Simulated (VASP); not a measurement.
# MgS (Immm) in VASP: a series of runs, part 2 of 2

VASP 6.6.1. The steps go on from the part before.

### Step 4. Relaxation of the atoms, PBEsol (strained cell)

Contents of INCAR:

```
PREC = Accurate
ENCUT = 520
EDIFF = 1E-7
ISMEAR = 0
SIGMA = 0.02
LREAL = False
LASPH = True
NELM = 120
ALGO = Normal
ISIF = 2
LWAVE = False
LCHARG = False
GGA = PS
IBRION = 2
NSW = 60
EDIFFG = -0.002
GGA_COMPAT = False
NELMIN = 4
```

Contents of KPOINTS:

```
Automatic mesh
0
Gamma
  6 6 6
```

Contents of POSCAR:

```
MgS
1.0
   -0.0161950627      2.5814930022      2.5976880650
    2.5814930022     -0.0161950627      2.5976880650
    2.5652979395      2.5652979395      0.0000000000
Mg S
1 1
Direct
    0.0000000000      0.0000000000      0.0000000000
    0.5000000000      0.5000000000      0.5000000000
```

Potentials or basis: VASP PAW PBE potentials, release 64 (Mg, S).

Command:

```sh
$ cat potpaw_PBE.64/Mg/POTCAR potpaw_PBE.64/S/POTCAR > POTCAR
$ mpirun -np 1 vasp_std > vasp.out
```

OUTCAR:

```text
PREC = Accurate
   ENCUT = 520
   EDIFF = 1E-7
   ISMEAR = 0
   LREAL = False
   LASPH = True
   NELM = 120
   ISIF = 2
   GGA = PS
   IBRION = 2
   NSW = 60
   EDIFFG = -0.002
   NELMIN = 4

 ion  position               nearest neighbor table
   1  0.000  0.000  0.000-   2 2.58   2 2.58   2 2.58   2 2.58   2 2.60   2 2.60
   2  0.500  0.500  0.500-   1 2.58   1 2.58   1 2.58   1 2.58   1 2.60   1 2.60

  LATTYP: Found a body centered orthorhombic cell.
 ALAT       =     3.6278791376
 B/A-ratio  =     1.0126262626
 C/A-ratio  =     1.4320697942

  Lattice vectors:

 A1 = (   0.0161950627,  -2.5814930022,  -2.5976880650)
 A2 = (  -0.0161950627,   2.5814930022,  -2.5976880650)
 A3 = (   2.5814930022,  -0.0161950627,   2.5976880650)

Analysis of symmetry for initial positions (statically):
=====================================================================
 Subroutine PRICEL returns:
 Original cell was already a primitive cell.

 Routine SETGRP: Setting up the symmetry group for a
 body centered orthorhombic supercell.

 Subroutine GETGRP returns: Found  8 space group operations
 (whereof  8 operations were pure point group operations)
[... 172 lines left out ...]
 k-point     1 :       0.0000    0.0000    0.0000
  band No.  band energies     occupation
      1      -8.9505      2.00000
      2       3.7648      2.00000
      3       3.8496      2.00000
      4       3.8830      2.00000
      5       7.5564      0.00000
      6      11.5879      0.00000
      7      11.6333      0.00000
      8      11.8051      0.00000
[... 243 lines left out ...]
 k-point    24 :       0.5000    0.5000    0.1667
  band No.  band energies     occupation
      1      -7.3117      2.00000
      2      -0.2103      2.00000
      3       1.4660      2.00000
      4       2.2592      2.00000
      5       7.4281      0.00000
      6       9.4488      0.00000
      7      13.8470      0.00000
      8      14.0959      0.00000

 [... further k-points ...]

------------------------ aborting loop because EDIFF is reached ----------------------------------------

  FORCE on cell =-STRESS in cart. coord.  units (eV):
  Direction    XX          YY          ZZ          XY          YZ          ZX
  --------------------------------------------------------------------------------------
  -------------------------------------------------------------------------------------
  Total        0.0996000      0.0996000     -0.0563345      0.1497749      0.0000000      0.0000000
  in kB        4.6092278      4.6092278     -2.6070135      6.9311910      0.0000000      0.0000000
  external PRESSURE =       2.2038141 kB  Pullay stress =       0.0000000 kB

 VOLUME and BASIS-vectors are now :
 -----------------------------------------------------------------------------
  energy-cutoff  :      520.00
  volume of cell :       34.62
      direct lattice vectors                 reciprocal lattice vectors
    -0.016195063  2.581493002  2.597688065    -0.192478846  0.192478846  0.192478846
     2.581493002 -0.016195063  2.597688065     0.192478846 -0.192478846  0.192478846
     2.565297940  2.565297940  0.000000000     0.194909134  0.194909134 -0.192478846

 POSITION                                       TOTAL-FORCE (eV/Angst)
 -----------------------------------------------------------------------------------
      0.00000      0.00000      0.00000         0.000000     -0.000000     -0.000000
      2.56530      2.56530      2.59769         0.000000      0.000000      0.000000
 -----------------------------------------------------------------------------------
    total drift:                                0.000000      0.000000      0.000000

  FREE ENERGIE OF THE ION-ELECTRON SYSTEM (eV)
  ---------------------------------------------------
  free  energy   TOTEN  =        -9.0706979373 eV

  energy  without entropy=       -9.0706979373  energy(sigma->0) =       -9.07069794

 reached required accuracy - stopping structural energy minimisation
```

OSZICAR:

```text
N       E                     dE             d eps       ncg     rms          rms(c)
DAV:   1     0.214432225795E+02    0.21443E+02   -0.38889E+03   768   0.827E+02
DAV:   2    -0.850611015816E+01   -0.29949E+02   -0.28034E+02   984   0.105E+02
DAV:   3    -0.943367312138E+01   -0.92756E+00   -0.92756E+00   880   0.250E+01
DAV:   4    -0.943756274424E+01   -0.38896E-02   -0.38896E-02  1192   0.185E+00
DAV:   5    -0.943756582873E+01   -0.30845E-05   -0.30845E-05   896   0.461E-02    0.417E+00
DAV:   6    -0.911510635347E+01    0.32246E+00   -0.80796E-01   768   0.442E+00    0.318E+00
DAV:   7    -0.907332261452E+01    0.41784E-01   -0.20181E-01   928   0.234E+00    0.195E+00
DAV:   8    -0.907078800177E+01    0.25346E-02   -0.84678E-03   824   0.739E-01    0.632E-01
DAV:   9    -0.907069343467E+01    0.94567E-04   -0.30585E-04   936   0.138E-01    0.238E-01
DAV:  10    -0.907069646581E+01   -0.30311E-05   -0.46364E-05   968   0.418E-02    0.527E-02
DAV:  11    -0.907069816423E+01   -0.16984E-05   -0.93399E-07  1056   0.832E-03    0.139E-02
DAV:  12    -0.907069799599E+01    0.16824E-06   -0.79823E-08   624   0.166E-03    0.413E-03
DAV:  13    -0.907069793729E+01    0.58701E-07   -0.28342E-08   488   0.100E-03
   1 F= -.90706979E+01 E0= -.90706979E+01  d E =-.907070E+01
```

Wall time 20 s (1 thread of Intel Xeon 8481C, shared host); peak memory 0.16 GiB.

Results:

```
Free energy             : -9.0707 eV
Pressure after relaxing : 0.2 GPa
Band gap on the k mesh  : 2.68 eV (least direct gap 3.67 eV)
```

Final structure:
```yaml
crystal:
  lattice:
    - [-0.01620, 2.58149, 2.59769]
    - [2.58149, -0.01620, 2.59769]
    - [2.56530, 2.56530, 0.00000]
  atoms:
    - { symbol: Mg, position: [0.00000, 0.00000, 0.00000] }
    - { symbol: S, position: [0.50000, 0.50000, 0.50000] }
```

Caveat: the cell differs from its parent crystal (strained cell); the PAW data sets were made with another functional, which shifts forces and pressure a little.

### Step 5. Overview

| task | cell | cutoff (eV) | smearing | gap on the mesh (eV) | pressure (GPa) |
| --- | --- | --- | --- | --- | --- |
| single point | a = 3.662, b = 3.662, c = 3.628 Å, angles 60.3, 60.3, 60.2°, 2 atoms | 600 | gaussian 0.02 eV | 2.68 | 0.2 |
| single point | a = 3.661, b = 3.661, c = 3.628 Å, angles 60.3, 60.3, 60.2°, 2 atoms | 600 | gaussian 0.01 eV | 2.68 | 0.3 |
| relaxation of the atoms | atoms relaxed from a = 3.662, b = 3.662, c = 3.628 Å, angles 60.3, 60.3, 60.2°, 2 atoms | 520 | gaussian 0.02 eV | 2.68 | 0.2 |

Alike in all rows: level PBEsol; potentials or basis VASP PAW PBE potentials, release 64 (Mg, S); no spin polarisation; k mesh 6 × 6 × 6.

Caveats: the PAW data sets were made with another functional, which shifts forces and pressure a little.

Total energies depend on the potentials used, so only differences within one code and one set of settings carry meaning.
